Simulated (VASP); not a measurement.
A run of VASP 6.6.1 is set up as follows.

The input INCAR:

```
SYSTEM = Si2As2O
  ALGO = Fast
  EDIFF = 1E-7
  ENCUT = 520
  GGA = PE
  ISIF = 2
  ISMEAR = 0
  LASPH = .TRUE.
  LCHARG = .TRUE.
  LELF = .TRUE.
  LREAL = .FALSE.
  LVHAR = .TRUE.
  LWAVE = .FALSE.
  NBANDS = 20
  NELM = 60
  PREC = Accurate
  SIGMA = 0.1
```

The input KPOINTS:

```
k-points
0
G
  10 10 10
  0 0 0
```

Contents of POSCAR:

```
Si2As2O
1.0
   -2.5732679722      2.5732679722      3.2534337303
    2.5732679722     -2.5732679722      3.2534337303
    2.5732679722      2.5732679722     -3.2534337303
Si As O
2 2 1
Direct
    0.2500000000      0.7500000000      0.5000000000
    0.7500000000      0.2500000000      0.5000000000
    0.2944446698      0.2944446698      0.0000000000
    0.7055553302      0.7055553302      0.0000000000
    0.0000000000      0.0000000000      0.0000000000
```

Potentials or basis: VASP PAW PBE potentials, release 64 (Si, As, O).

The run is started by

```console
$ cat potpaw_PBE.64/Si/POTCAR potpaw_PBE.64/As/POTCAR potpaw_PBE.64/O/POTCAR > POTCAR
$ mpirun -np 1 vasp_std > vasp.out
```

(1) Predict the band gap on the k mesh.

(2) Predict the largest force.

## Answers

(1) zero (bands 12 and 13 overlap by 2.35 eV).

(2) 0.056 eV/Å.

The PBE single point behind this (5 atoms in its input) took 4.5 min on one MPI rank of virtual AMD Turin. The host was shared, so the time is rough.
